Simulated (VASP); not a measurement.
# Rb2PbS2 (Amm2) in VASP: single point with PBE

Aim: the single point of Rb2PbS2 with PBE.

All numbers are computed with VASP 6.6.1; they aren't measurements. Logs are shortened: lines on timing, memory, paths and dates and some standing lists are left out, and cuts for length are marked.

## Step 1: The cell of the first run

It takes space group Amm2 (No. 38, orthorhombic). The conventional cell has a = 6.429 Å, b = 6.532 Å, c = 10.000 Å, α = 90.00°, β = 90.00°, γ = 90.00°. Rb (site symmetry mm2) has 5 S at 3.25 to 3.99 Å and 3 Pb at 3.57 Å within 4.3 Å. Rb (site symmetry mm2) has 5 S at 3.20 to 3.73 Å and 2 Pb at 4.24 Å within 4.3 Å. Within 3.2 Å of Pb (site symmetry mm2) lie 1 S at 2.44 Å. S (site symmetry mm2) has 1 Pb at 2.44 Å and 4 Rb at 3.23 to 3.42 Å within 3.5 Å. Within 4.2 Å of S (site symmetry mm2) lie 5 Rb at 3.20 to 3.73 Å.

The cell was generated, and may not be a known phase.

## Step 2: Single point, PBE

The input, INCAR:

```
SYSTEM = Rb2PbS2
PREC = Accurate
ENCUT = 500
EDIFF = 1E-6
ISMEAR = 0
SIGMA = 0.15
LREAL = .FALSE.
LASPH = .TRUE.
NELM = 120
ALGO = Normal
ISIF = 2
LWAVE = .FALSE.
LCHARG = .FALSE.
GGA = PE
NBANDS = 30
GGA_COMPAT = .FALSE.
```

The input, KPOINTS:

```
regular mesh
0
G
  2 2 2
  0 0 0
```

The input, POSCAR:

```
Rb2PbS2
1.0
    6.4292663560      0.0000000000      0.0000000000
    0.0000000000      3.2661851449      4.9998644886
    0.0000000000     -3.2661851449      4.9998644886
Rb Pb S
2 1 2
Direct
    0.5000000000      0.8262596810      0.8262596810
    0.0000000000      0.1929521163      0.1929521163
    0.5000000000      0.4693848824      0.4693848824
    0.5000000000      0.2253954249      0.2253954249
    0.0000000000      0.8733762453      0.8733762453
```

Potentials or basis: VASP PAW PBE potentials, release 64 (Rb_sv, Pb_d, S).

On the command line:

```console
$ cat potpaw_PBE.64/Rb_sv/POTCAR potpaw_PBE.64/Pb_d/POTCAR potpaw_PBE.64/S/POTCAR > POTCAR
$ mpirun -np 1 vasp_std > vasp.out
```

OUTCAR:

```text
SYSTEM = Rb2PbS2
   PREC = Accurate
   ENCUT = 500
   EDIFF = 1E-6
   ISMEAR = 0
   LREAL = .FALSE.
   LASPH = .TRUE.
   NELM = 120
   ISIF = 2
   GGA = PE

 ion  position               nearest neighbor table
   1  0.500  0.826  0.826-   5 3.25   5 3.25   4 3.42   4 3.42   3 3.57   3 3.57   3 3.57   4 3.99
                             2 4.77   2 4.77   2 4.77   2 4.77   2 4.88   2 4.88
   2  0.000  0.193  0.193-   5 3.20   4 3.23   4 3.23   5 3.73   5 3.73   3 4.24   3 4.24   1 4.77
                             1 4.77   1 4.77   1 4.77   1 4.88   1 4.88
   3  0.500  0.469  0.469-   4 2.44   1 3.57   1 3.57   1 3.57   2 4.24   2 4.24
   4  0.500  0.225  0.225-   3 2.44   2 3.23   2 3.23   1 3.42   1 3.42   1 3.99
   5  0.000  0.873  0.873-   2 3.20   1 3.25   1 3.25   2 3.73   2 3.73

  LATTYP: Found a base centered orthorhombic cell.
 ALAT       =     6.5323702898
 B/A-ratio  =     1.5307964083
 C/A-ratio  =     0.9842164591

  Lattice vectors:

 A1 = (   0.0000000000,   3.2661851449,  -4.9998644886)
 A2 = (   0.0000000000,   3.2661851449,   4.9998644886)
 A3 = (   6.4292663560,   0.0000000000,   0.0000000000)

Analysis of symmetry for initial positions (statically):
=====================================================================
 Subroutine PRICEL returns:
 Original cell was already a primitive cell.

 Routine SETGRP: Setting up the symmetry group for a
 base centered orthorhombic supercell.

 Subroutine GETGRP returns: Found  4 space group operations
 (whereof  4 operations were pure point group operations)
 out of a pool of  8 trial point group operations.

The static configuration has the point symmetry C_2v.

Analysis of symmetry for dynamics (positions and initial velocities):
=====================================================================
 Subroutine PRICEL returns:
 Original cell was already a primitive cell.

 Routine SETGRP: Setting up the symmetry group for a
 base centered orthorhombic supercell.

 Subroutine GETGRP returns: Found  4 space group operations
 (whereof  4 operations were pure point group operations)
 out of a pool of  8 trial point group operations.

The dynamic configuration has the point symmetry C_2v.

 Subroutine INISYM returns: Found  4 space group operations
 (whereof  4 operations are pure point group operations),
 and found     1 'primitive' translations

----------------------------------------------------------------------------------------

                                     Primitive cell

  volume of cell :     209.9861

  direct lattice vectors                    reciprocal lattice vectors
     6.429266356  0.000000000  0.000000000     0.155538742  0.000000000  0.000000000
     0.000000000  3.266185145  4.999864489     0.000000000  0.153083790  0.100002710
     0.000000000 -3.266185145  4.999864489     0.000000000 -0.153083790  0.100002710

  length of vectors
     6.429266356  5.972152904  5.972152904     0.155538742  0.182852916  0.182852916

  position of ions in fractional coordinates (direct lattice)
     0.500000000  0.826259681  0.826259681
     0.000000000  0.192952116  0.192952116
     0.500000000  0.469384882  0.469384882
     0.500000000  0.225395425  0.225395425
     0.000000000  0.873376245  0.873376245

  ion indices of the primitive-cell ions
   primitive index   ion index
                 1           1
                 2           2
                 3           3
                 4           4
                 5           5

----------------------------------------------------------------------------------------

 KPOINTS: regular mesh

Automatic generation of k-mesh.
 Grid dimensions read from file:
 generate k-points for:    2    2    2

 Generating k-lattice:

  Cartesian coordinates                     Fractional coordinates (reciprocal lattice)
     0.077769371  0.000000000  0.000000000     0.500000000  0.000000000  0.000000000
     0.000000000  0.076541895  0.050001355     0.000000000  0.500000000  0.000000000
     0.000000000 -0.076541895  0.050001355     0.000000000  0.000000000  0.500000000

  Length of vectors
     0.077769371  0.091426458  0.091426458

  Shift w.r.t. Gamma in fractional coordinates (k-lattice)
     0.000000000  0.000000000  0.000000000

 Subroutine IBZKPT returns following result:
 ===========================================

 Found      6 irreducible k-points:

 Following reciprocal coordinates:
            Coordinates               Weight
  0.000000  0.000000  0.000000      1.000000
  0.500000  0.000000  0.000000      1.000000
  0.000000  0.500000  0.000000      2.000000
  0.500000  0.500000  0.000000      2.000000
  0.000000  0.500000  0.500000      1.000000
  0.500000  0.500000  0.500000      1.000000
   k-points           NKPTS =      6   k-points in BZ     NKDIM =      6   number of bands    NBANDS=     30
   number of dos      NEDOS =    301   number of ions     NIONS =      5
   total plane-waves  NPLWV = 110592
   dimension x,y,z NGX =    48 NGY =   48 NGZ =   48
   dimension x,y,z NGXF=    96 NGYF=   96 NGZF=   96
   ions per type =               2   1   2
   NGX,Y,Z   is equivalent  to a cutoff of  12.41, 13.36, 13.36 a.u.
   NGXF,Y,Z  is equivalent  to a cutoff of  24.82, 26.72, 26.72 a.u.
 SYSTEM =  Rb2PbS2
   PREC   = accura    normal or accurate (medium, high low for compatibility)
   ISTART =      0    job   : 0-new  1-cont  2-samecut
   ICHARG =      2    charge: 1-file 2-atom 10-const
   ISPIN  =      1    spin polarized calculation?
   LNONCOLLINEAR =      F non collinear calculations
   LSORBIT =      F    spin-orbit coupling
   LASPH  =      T    aspherical Exc in radial PAW
   ENCUT  =  500.0 eV  36.75 Ry    6.06 a.u.  11.72 10.89 10.89*2*pi/ulx,y,z
   NELM   =    120;   NELMIN=  2; NELMDL= -5     # of ELM steps
   EDIFF  = 0.1E-05   stopping-criterion for ELM
   LREAL  =      F    real-space projection
   EDIFFG = 0.1E-04   stopping-criterion for IOM
   NSW    =      0    number of steps for IOM
   IBRION =     -1    ionic relax: 0-MD 1-quasi-New 2-CG
   NFREE  =      0    steps in history (QN), initial steepest desc. (CG)
   ISIF   =      2    stress and relaxation
   ISYM   =      2    0-nonsym 1-usesym 2-fastsym
   POTIM  = 0.5000    time-step for ionic-motion
   TEBEG  =    0.0;   TEEND  =   0.0 temperature during run
   PSTRESS=    0.0 pullay stress
   NELECT =      44.0000    total number of electrons
   NUPDOWN=      -1.0000    fix difference up-down
   EMIN   =  10.00;   EMAX   =-10.00  energy-range for DOS
   EFERMI =   0.00;   METHOD = LEGACY
   ISMEAR =     0;   SIGMA  =   0.15  broadening in eV -4-tet -1-fermi 0-gaus
   EFERMI_NEDOS =   21; number of points for ismear=-14 and -15
   IALGO  =     38    algorithm
   IMIX   =      4    mixing-type and parameters
     AMIX     =   0.40;   BMIX     =  1.00
     AMIX_MAG =   1.60;   BMIX_MAG =  1.00
  volume/ion in A,a.u.               =      42.00       283.41
  Fermi-wavevector in a.u.,A,eV,Ry     =   0.972364  1.837502 12.864198  0.945492
  Thomas-Fermi vector in A             =   2.102657
   LORBIT       =      0    0 simple, 1 ext, 2 COOP (PROOUT), +10 PAW based schemes
   GGA     = PE    functional components
   LHFCALC =     F    Hartree Fock is set to
   AEXX    =    0.0000 exact exchange contribution
   IVDW    =     0    specifies the selected vdW correction
   LEPSILON=     F    determine dielectric tensor
   LRPA    =     F    only Hartree local field effects (RPA)
 non-spin polarized calculation
 Gauss-broadening in eV      SIGMA  =   0.15
  energy-cutoff  :      500.00
  volume of cell :      209.99
 maximum number of plane-waves:      5366
 NGX is ok and might be reduce to    48

 number of electron      44.0000005 magnetization

 Free energy of the ion-electron system (eV)
  ---------------------------------------------------
  ext. energy  EPLUGINS =         0.00000000
  ---------------------------------------------------
  free energy    TOTEN  =       -15.66718758 eV

  energy without entropy =      -15.62928367  energy(sigma->0) =      -15.64823563

 E-fermi :   0.6676     XC(G=0):  -7.1870

 val. band max:        0.6631953807   @ k =   0.5000   0.0000   0.0000
 cond. band min:       0.9747310133   @ k =   0.0000   0.0000   0.0000
 fundamental gap:      0.3115356326
 Fermi energy:         0.6675764058

 k-point     1 :       0.0000    0.0000    0.0000
  band No.  band energies     occupation
      1     -25.7904      2.00000
      2     -25.2961      2.00000
      3     -17.0833      2.00000
      4     -17.0697      2.00000
      5     -17.0426      2.00000
      6     -16.9130      2.00000
[... 22 lines left out ...]
     29       6.2467      0.00000
     30       6.6728      0.00000

 k-point     2 :       0.5000    0.0000    0.0000
  band No.  band energies     occupation
      1     -25.7902      2.00000
      2     -25.2959      2.00000
      3     -17.0832      2.00000
      4     -17.0697      2.00000
      5     -17.0428      2.00000
      6     -16.9130      2.00000
[... 22 lines left out ...]
     29       6.6241      0.00000
     30       6.6820      0.00000

 k-point     3 :       0.0000    0.5000    0.0000
  band No.  band energies     occupation
      1     -25.7898      2.00000
      2     -25.2960      2.00000
      3     -17.0847      2.00000
      4     -17.0699      2.00000
      5     -17.0412      2.00000
      6     -16.9101      2.00000
[... 22 lines left out ...]
     29       6.5584      0.00000
     30       6.6636      0.00000

 k-point     4 :       0.5000    0.5000    0.0000
  band No.  band energies     occupation
      1     -25.7896      2.00000
      2     -25.2957      2.00000
      3     -17.0846      2.00000
      4     -17.0699      2.00000
      5     -17.0414      2.00000
      6     -16.9101      2.00000
[... 22 lines left out ...]
     29       6.4008      0.00000
     30       6.8379      0.00000

 k-point     5 :       0.0000    0.5000    0.5000
  band No.  band energies     occupation
      1     -25.7898      2.00000
      2     -25.2958      2.00000
      3     -17.0832      2.00000
      4     -17.0698      2.00000
      5     -17.0398      2.00000
      6     -16.9106      2.00000
[... 22 lines left out ...]
     29       6.4543      0.00000
     30       6.6321      0.00000

 k-point     6 :       0.5000    0.5000    0.5000
  band No.  band energies     occupation
      1     -25.7896      2.00000
      2     -25.2955      2.00000
      3     -17.0831      2.00000
      4     -17.0698      2.00000
      5     -17.0401      2.00000
      6     -16.9106      2.00000
[... 22 lines left out ...]
     29       6.8249      0.00000
     30       6.8799      0.00000

------------------------ aborting loop because EDIFF is reached ----------------------------------------

  FORCE on cell =-STRESS in cart. coord.  units (eV):
  Direction    XX          YY          ZZ          XY          YZ          ZX
  --------------------------------------------------------------------------------------
  -------------------------------------------------------------------------------------
  Total        0.1838317     -0.1492635      0.3340741      0.0000000      0.0000000      0.0000000
  in kB        1.4026220     -1.1388693      2.5489595      0.0000000      0.0000000      0.0000000
  external PRESSURE =       0.9375707 kB  Pullay stress =       0.0000000 kB

 VOLUME and BASIS-vectors are now :
 -----------------------------------------------------------------------------
  energy-cutoff  :      500.00
  volume of cell :      209.99
      direct lattice vectors                 reciprocal lattice vectors
     6.429266356  0.000000000  0.000000000     0.155538742  0.000000000  0.000000000
     0.000000000  3.266185145  4.999864489     0.000000000  0.153083790  0.100002710
     0.000000000 -3.266185145  4.999864489     0.000000000 -0.153083790  0.100002710

 POSITION                                       TOTAL-FORCE (eV/Angst)
 -----------------------------------------------------------------------------------
      3.21463      0.00000      8.26237         0.000000      0.000000      0.004666
      0.00000      0.00000      1.92947         0.000000      0.000000      0.058725
      3.21463      0.00000      4.69372         0.000000      0.000000     -0.071479
      3.21463      0.00000      2.25389         0.000000      0.000000      0.050198
      0.00000      0.00000      8.73353         0.000000      0.000000     -0.042111
 -----------------------------------------------------------------------------------
    total drift:                                0.000000      0.000000     -0.000746

  FREE ENERGIE OF THE ION-ELECTRON SYSTEM (eV)
  ---------------------------------------------------
  free  energy   TOTEN  =       -15.6671875828 eV

  energy  without entropy=      -15.6292836733  energy(sigma->0) =      -15.64823563
```

Wall time 72 s (1 thread of Intel Xeon 8481C, shared host); peak memory 0.33 GiB.

Results:

| Quantity | Value |
| --- | --- |
| Free energy | -15.6672 eV |
| Pressure | 0.1 GPa |
| Largest force | 0.071 eV/Å |
| Band gap on the k mesh | 0.12 eV (least direct gap 0.22 eV) |

Forces in eV/Å, atoms in the order of the input:
```
Rb   0.000  0.000  0.005
Rb   0.000  0.000  0.059
Pb   0.000  0.000 -0.071
S    0.000  0.000  0.050
S    0.000  0.000 -0.042
```

Caveat: the k points lie up to 0.57 Å⁻¹ apart; spin-orbit coupling is left out, which moves the levels of the heavy elements. A k mesh can miss the band edges.

The gap in the log of VASP goes by the Fermi energy; the results here count the filled bands.